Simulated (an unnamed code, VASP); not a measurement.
**One calculation of Sn32O31, two programs**

```
Sn O
1.0
    -6.71001    0.00000   -8.44394
    -6.71001    0.00000    8.44394
     6.71001   11.34821    0.00000
Sn O
32 31
Cartesian
  -6.7109 1.3197 -6.2361
  -6.7127 6.9991 -2.0730
  -3.3666 1.2960 -2.0334
  -3.3314 7.0001 -6.3001
  -3.3583 6.9830 -2.1068
  -3.3755 7.0111 2.1382
  -10.0556 1.2974 -2.0350
  -10.0611 1.3108 2.1791
  -0.0013 6.9776 -2.0759
  -0.0001 6.7925 2.3343
  -6.7104 1.2856 -2.0168
  -6.7112 1.2992 2.1811
  -6.7110 1.3046 6.4144
  -6.7099 6.9659 2.1754
  -3.3607 1.3095 2.1795
  -3.3562 6.9850 6.3305
  1.6754 4.3949 0.0628
  1.6774 10.0357 4.2914
  -1.6967 4.3493 -4.1823
  5.0369 10.0506 0.0943
  -1.6777 10.0317 -4.1554
  -1.6753 10.0188 0.0925
  -1.6014 4.4194 4.1148
  -8.3894 4.3796 0.0247
  1.6761 10.0315 -4.1569
  1.6728 10.0175 0.0934
  -5.1087 4.4213 -4.3189
  -5.0346 4.3817 0.0332
  -5.0139 4.3493 4.2585
  -5.0380 10.0515 0.0944
  -1.6793 4.4031 0.0704
  -1.6800 10.0363 4.2915
  -0.0007 10.7397 7.3588
  -3.3434 5.0918 -1.1148
  3.3557 10.7392 3.1206
  -3.3515 10.7343 -1.0699
  -3.3572 10.7406 3.1202
  -3.3725 5.0996 7.3319
  -3.3415 5.0692 -5.3868
  -0.0006 10.7057 -1.0837
  -0.0012 10.7277 3.1174
  -6.7095 5.0845 -1.1342
  -6.7102 5.0331 3.0910
  -0.0025 5.0704 -1.1153
  -0.0014 10.7386 -5.3239
  -3.3669 5.0772 3.0550
  3.3493 10.7327 -1.0688
  -11.7535 0.6324 1.0197
  -5.0529 6.2887 -3.2658
  -8.3892 0.5994 5.2494
  -8.3780 6.2956 0.9730
  -1.6751 6.2766 -3.2553
  -1.6587 6.3220 1.0173
  -8.3827 0.5897 -3.1989
  -8.3882 0.5996 1.0094
  -5.0397 6.2738 5.1868
  1.6537 6.3072 1.0268
  -5.0386 0.5891 -3.1992
  -5.0338 0.5986 1.0103
  -5.0331 0.5990 5.2486
  -5.0432 6.3013 0.9721
  -1.6683 0.6318 1.0196
  -1.6596 6.2825 5.1821
```

Alike in both runs: functional PBE; k mesh 1 × 1 × 1; occupations gaussian, width 0.05 eV; collinear spin.

The unnamed code relaxed the structure, and its values are those at the end. VASP's run is a single point on that final structure, the one shown.

|  | VASP | unnamed code |
| --- | --- | --- |
| version | VASP 6.6.1 | unnamed code |
| potentials or method | VASP PAW PBE potentials, release 64 (Sn_d, O) | scalar-relativistic, plane waves, PAW |
| plane-wave cutoff (eV) | 520 | 420 |
| valence electrons in the cell | 634 | 634 |

VASP gave:

| Quantity | Value |
| --- | --- |
| rms of the force components (eV/Å) | 0.039 |
| net moment per atom (μB) | 0.00 |

**Question.** What did the unnamed code give for the same quantities?

**Answer.** rms of the force components (eV/Å): 0.013; net moment per atom (μB): 0.00.

The unnamed code's warnings: seeded moment not kept.

Run times:

|  | unnamed code | VASP |
| --- | --- | --- |
| wall time | 59 s | not given |
| run on | 8 threads | 1 MPI rank |
| processor | Arm Neoverse V1 | AMD EPYC 7R13 (Zen 3) |
| GPUs | none | 1 NVIDIA H100 GPU |
| launch command | `dft run input.yaml --threads 8 --pin off --max-ram 16384MiB --backend cpu --events-out ev --progress --plain --runs-dir out` | `mpirun -np 1 vasp_gam > vasp.out` |

Each time is that of a single run on a host shared with other jobs, which can slow it. The unnamed code's time covers its whole relaxation, of 4 steps. The unnamed code was a development build. These times show the scale of the cost.
